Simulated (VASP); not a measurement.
# Mn2As2H in VASP: a series of runs, part 3 of 4

VASP 6.6.1.

## (6) Relaxation of cell and atoms, PBE

This run uses another cell than the first one, of 18.04 Å³/atom.

INCAR

```
ALGO = Normal ; EDIFF = 1E-7
EDIFFG = -0.01 ; ENCUT = 600
GGA = PE ; IBRION = 2
ISIF = 3 ; ISMEAR = -1
LASPH = True ; LCHARG = False
LREAL = False ; LWAVE = False
NELM = 60 ; NSW = 60
PREC = Accurate ; SIGMA = 0.1255
```

KPOINTS

```
k-points
0
Gamma
  5 5 3
```

POSCAR

```
Mn2As2H
1.0
    1.9915770000      3.4495100000      0.0000000000
   -1.9915770000      3.4495100000      0.0000000000
    0.0000000000      0.0000000000      6.5638170000
As Mn H
2 2 1
Direct
    0.3333000000      0.3334000000      0.2600000000
    0.6667000000      0.6666000000      0.7400000000
    0.3333000000      0.3334000000      0.6200000000
    0.6667000000      0.6666000000      0.3800000000
    0.0000000000      0.0000000000      0.0000000000
```

Potentials or basis: VASP PAW PBE potentials, release 64 (As, Mn_pv, H).

Run with:

```bash
cat potpaw_PBE.64/As/POTCAR potpaw_PBE.64/Mn_pv/POTCAR potpaw_PBE.64/H/POTCAR > POTCAR
mpirun -np 1 vasp_std > vasp.out
```

OUTCAR:

```text
EDIFF = 1E-7
   EDIFFG = -0.01
   ENCUT = 600
   GGA = PE
   IBRION = 2
   ISIF = 3
   ISMEAR = -1
   LASPH = True
   LREAL = False
   NELM = 60
   NSW = 60
   PREC = Accurate

 ion  position               nearest neighbor table
   1  0.333  0.333  0.260-   3 2.36   4 2.43   4 2.43   4 2.43
   2  0.667  0.667  0.740-   4 2.36   3 2.43   3 2.43   3 2.43
   3  0.333  0.333  0.620-   1 2.36   2 2.43   2 2.43   2 2.43   4 2.79   4 2.79   4 2.79
   4  0.667  0.667  0.380-   2 2.36   1 2.43   1 2.43   1 2.43   3 2.79   3 2.79   3 2.79
   5  0.000  0.000  0.000-

  LATTYP: Found a hexagonal cell.
 ALAT       =     3.9831517906
 C/A-ratio  =     1.6478952711

  Lattice vectors:

 A1 = (   1.9915770000,  -3.4495100000,   0.0000000000)
 A2 = (   1.9915770000,   3.4495100000,   0.0000000000)
 A3 = (   0.0000000000,   0.0000000000,   6.5638170000)

Analysis of symmetry for initial positions (statically):
=====================================================================
 Subroutine PRICEL returns:
 Original cell was already a primitive cell.

 Routine SETGRP: Setting up the symmetry group for a
 hexagonal supercell.

 Subroutine GETGRP returns: Found  4 space group operations
 (whereof  4 operations were pure point group operations)
 out of a pool of 24 trial point group operations.

The static configuration has the point symmetry C_2h.

Analysis of symmetry for dynamics (positions and initial velocities):
=====================================================================
 Subroutine PRICEL returns:
 Original cell was already a primitive cell.

 Routine SETGRP: Setting up the symmetry group for a
 hexagonal supercell.

 Subroutine GETGRP returns: Found  4 space group operations
 (whereof  4 operations were pure point group operations)
 out of a pool of 24 trial point group operations.

The dynamic configuration has the point symmetry C_2h.

 Subroutine INISYM returns: Found  4 space group operations
 (whereof  4 operations are pure point group operations),
 and found     1 'primitive' translations

----------------------------------------------------------------------------------------

                                     Primitive cell

  volume of cell :      90.1864

[... 113 lines left out ...]
     AMIX_MAG =   1.60;   BMIX_MAG =  1.00
  volume/ion in A,a.u.               =      18.04       121.72
  Fermi-wavevector in a.u.,A,eV,Ry     =   1.216452  2.298762 20.133305  1.479756
  Thomas-Fermi vector in A             =   2.351806
   LORBIT       =      0    0 simple, 1 ext, 2 COOP (PROOUT), +10 PAW based schemes
   GGA     = PE    functional components
   LHFCALC =     F    Hartree Fock is set to
   AEXX    =    0.0000 exact exchange contribution
   IVDW    =     0    specifies the selected vdW correction
   LEPSILON=     F    determine dielectric tensor
   LRPA    =     F    only Hartree local field effects (RPA)
 conjugate gradient relaxation of ions
 non-spin polarized calculation
  energy-cutoff  :      600.00
  volume of cell :       90.19
 maximum number of plane-waves:      3022
   NGX = 15   NGY = 15   NGZ = 27

--------------------------------------- Ionic step        1  -------------------------------------------

 number of electron      37.0000000 magnetization

 Free energy of the ion-electron system (eV)
  ---------------------------------------------------
  ext. energy  EPLUGINS =         0.00000000
  ---------------------------------------------------
  free energy    TOTEN  =       -27.16739304 eV

  energy without entropy =      -26.68851367  energy(sigma->0) =      -26.92795336

 E-fermi :   3.4700     XC(G=0):  -9.8468

 val. band max:        3.4627605009   @ k =   0.0000  -0.4000   0.3333
 cond. band min:       3.4755523311   @ k =  -0.0000   0.2000   0.3333
 fundamental gap:      0.0127918302
 Fermi energy:         3.4699729822

 k-point     1 :       0.0000    0.0000    0.0000
  band No.  band energies     occupation
      1     -44.3616      2.00000
      2     -44.3615      2.00000
      3     -44.3087      2.00000
      4     -44.3087      2.00000
      5     -44.1326      2.00000
      6     -44.0873      2.00000
[... 699 lines left out ...]
  FREE ENERGIE OF THE ION-ELECTRON SYSTEM (eV)
  ---------------------------------------------------
  free  energy   TOTEN  =       -27.5782536887 eV

  energy  without entropy=      -27.1735737206  energy(sigma->0) =      -27.37591370

[... ionic steps 4 to 18 ...]

--------------------------------------- Ionic step       19  -------------------------------------------

 number of electron      37.0000014 magnetization

------------------------ aborting loop because EDIFF is reached ----------------------------------------
[... 73 lines left out ...]
--------------------------------------- Ionic step       21  -------------------------------------------

 number of electron      37.0000014 magnetization

 Free energy of the ion-electron system (eV)
  ---------------------------------------------------
  ext. energy  EPLUGINS =         0.00000000
  ---------------------------------------------------
  free energy    TOTEN  =       -28.69524735 eV

  energy without entropy =      -28.50929870  energy(sigma->0) =      -28.60227303

 E-fermi :   6.0724     XC(G=0): -11.2186

 val. band max:        6.0013594617   @ k =   0.0000   0.4000   0.3333
 cond. band min:       6.1088509896   @ k =   0.2000   0.4000   0.0000
 fundamental gap:      0.1074915280
 Fermi energy:         6.0723679985

 k-point     1 :       0.0000    0.0000    0.0000
  band No.  band energies     occupation
      1     -42.1156      2.00000
      2     -42.1147      2.00000
      3     -41.9147      2.00000
      4     -41.7019      2.00000
      5     -41.6811      2.00000
      6     -41.6806      2.00000
[... 621 lines left out ...]
  FREE ENERGIE OF THE ION-ELECTRON SYSTEM (eV)
  ---------------------------------------------------
  free  energy   TOTEN  =       -28.6952473533 eV

  energy  without entropy=      -28.5092987044  energy(sigma->0) =      -28.60227303

 reached required accuracy - stopping structural energy minimisation
```

OSZICAR:

```text
N       E                     dE             d eps       ncg     rms          rms(c)
DAV:   1     0.337441230578E+03    0.33744E+03   -0.21502E+04  1176   0.184E+03
DAV:   2    -0.254709620696E+01   -0.33999E+03   -0.33496E+03  1062   0.462E+02
DAV:   3    -0.308092940598E+02   -0.28262E+02   -0.27740E+02  1538   0.120E+02
[... 257 lines left out ...]
DAV:   5    -0.286952487007E+02    0.16282E-05   -0.33301E-05  1336   0.493E-02    0.882E-03
DAV:   6    -0.286952477706E+02    0.93018E-06   -0.33756E-06  1152   0.205E-02    0.235E-03
DAV:   7    -0.286952475870E+02    0.18360E-06   -0.38261E-07   990   0.704E-03    0.118E-03
DAV:   8    -0.286952474045E+02    0.18250E-06   -0.70661E-08   582   0.318E-03    0.359E-04
DAV:   9    -0.286952473533E+02    0.51196E-07   -0.20977E-08   606   0.182E-03
  21 F= -.28695247E+02 E0= -.28602273E+02  d E =-.403540E-04
```

Wall time 31 min (1 thread of AMD EPYC 7R43 (Zen 3), shared host); peak memory 0.24 GiB.

Results:

```yaml
Free_energy: -28.6952 eV
Relaxed_volume: 13.89 Å³/atom
Relaxed_cell: a = 3.389 Å, b = 3.387 Å, c = 6.991 Å, α = 89.98°, β = 90.00°, γ = 59.98°
Space_group_after_relaxing_to_0.1_Å: P-3m1 (No. 164)
Energy_gained_by_relaxing: 305.6 meV/atom
Ionic_steps: 21
Pressure_after_relaxing: 0.0 GPa
Largest_force_after_relaxing: 0.004 eV/Å
Band_gap_on_the_k_mesh: zero (an odd number of electrons rules out a gap without spin polarisation)
```

Forces in eV/Å, atoms in the order of the input:
```
As  -0.002  0.001  0.004
As   0.002 -0.001 -0.004
Mn  -0.001  0.000 -0.004
Mn   0.001  0.000  0.004
H    0.000  0.000  0.000
```

Step by step:
```tsv
step	energy change (eV)	largest force (eV/Å)	pressure (GPa)	volume (Å³)
1	0.0000	0.3794	-9.52	90.19
2	-0.3848	1.9941	4.63	76.87
3	-0.4109	1.5461	1.09	79.22
4	-0.6463	1.1060	1.10	76.44
5	-0.8421	2.0751	2.54	71.47
6	-1.0633	1.9675	0.18	71.07
7	-1.4098	0.9077	-4.81	69.81
8	-1.4117	0.7995	-4.61	69.94
9	-1.4730	0.5662	0.43	67.40
10	-1.4750	0.6016	-0.40	67.77
11	-1.4925	0.4369	0.17	67.78
12	-1.5095	0.2077	1.48	67.79
13	-1.5209	0.1648	0.22	68.76
14	-1.5240	0.1288	-1.11	69.86
15	-1.5268	0.0871	-0.12	69.88
16	-1.5271	0.0363	-0.37	69.87
17	-1.5276	0.0210	0.03	69.57
18	-1.5277	0.0239	0.09	69.53
19	-1.5278	0.0151	-0.02	69.53
20	-1.5278	0.0218	-0.07	69.53
21	-1.5279	0.0040	0.04	69.46
```

Final structure:
```
As Mn H
1.0
     1.69432    2.93464    0.00000
    -1.69224    2.93344    0.00051
    -0.00090    0.00052    6.99081
As Mn H
2 2 1
Cartesian
  -0.0002 1.9565 1.4976
  0.0013 3.9121 5.4937
  -0.0001 1.9565 4.0523
  0.0012 3.9121 2.9390
  0.0000 0.0000 0.0000
```

Levels at points of the mesh, in eV from the Fermi level:
```tsv
k point	band 14	band 15	band 16	band 17	band 18	band 19	band 20	band 21	band 22
(0.00, 0.00, 0.00)	-2.48	-1.03	-0.28	-0.27	0.76	0.77	1.75	2.06	3.68
```

Caveat: the k points lie up to 0.43 Å⁻¹ apart in the final cell, too coarse for converged energies and pressures of a metal; the volume moved by over 15 % at a fixed basis, so the end points are rough; the run has no spin polarisation.

(Continued in part 4 of 4.)
